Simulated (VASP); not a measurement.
The system is Tm3ZrO.

```
CELL_PARAMETERS angstrom
4.55776 0.00000 0.00000
0.00000 4.55776 0.00000
0.00000 0.00000 4.55776
ATOMIC_POSITIONS crystal
Tm 0.50000 0.50000 0.00000
Tm 0.00000 0.50000 0.50000
Tm 0.50000 0.00000 0.50000
Zr 0.00000 0.00000 0.00000
O 0.50000 0.50000 0.50000
```

The cell was built from a structure type or drawn by symmetry, and may not be a known phase.

| Quantity | Value |
| --- | --- |
| Program | VASP 6.6.1 |
| Task | relaxation of cell and atoms |
| Functional | PBE |
| Potentials or basis | VASP PAW PBE potentials, release 64 (Tm_3, Zr_sv, O), 4f in core |
| Cutoff | 600 eV |
| k mesh | 4 × 4 × 4 |
| Occupations | gaussian, width 0.1 eV |
| Spin | no spin polarisation |

At the start: pressure 13.2 GPa; volume 18.94 Å³/atom.

Where does the relaxation end?

Over 3 steps the energy falls by 97.4 meV/atom and the volume is 21.59 Å³/atom (+14.0 %); space group Pm-3m (No. 221, to 0.1 Å) before and after.

The path:
| step | energy change (eV) | largest force (eV/Å) | pressure (GPa) | volume (Å³) |
| --- | --- | --- | --- | --- |
| 1 | 0.0000 | 0.0000 | 13.15 | 94.68 |
| 2 | -0.3006 | 0.0000 | -5.76 | 117.62 |
| 3 | -0.4872 | 0.0000 | -0.02 | 107.93 |

Final structure:
```
Tm Zr O
1.0
     4.76119    0.00000    0.00000
     0.00000    4.76119    0.00000
     0.00000    0.00000    4.76119
Tm Zr O
3 1 1
Direct
  0.50000 0.50000 0.00000
  0.00000 0.50000 0.50000
  0.50000 0.00000 0.50000
  0.00000 0.00000 0.00000
  0.50000 0.50000 0.50000
```

Caveat: an odd number of electrons without spin polarisation forces a metal; a magnetic or distorted state may lie lower; the run has no spin polarisation.

Time and hardware: the PBE cell relaxation behind this (5 atoms in its input) took 68 s of wall time on one MPI rank of Intel Xeon 6975P-C (Granite Rapids). Launch command: `mpirun -np 1 vasp_std > vasp.out`. The host was shared with other jobs, which can slow a run.
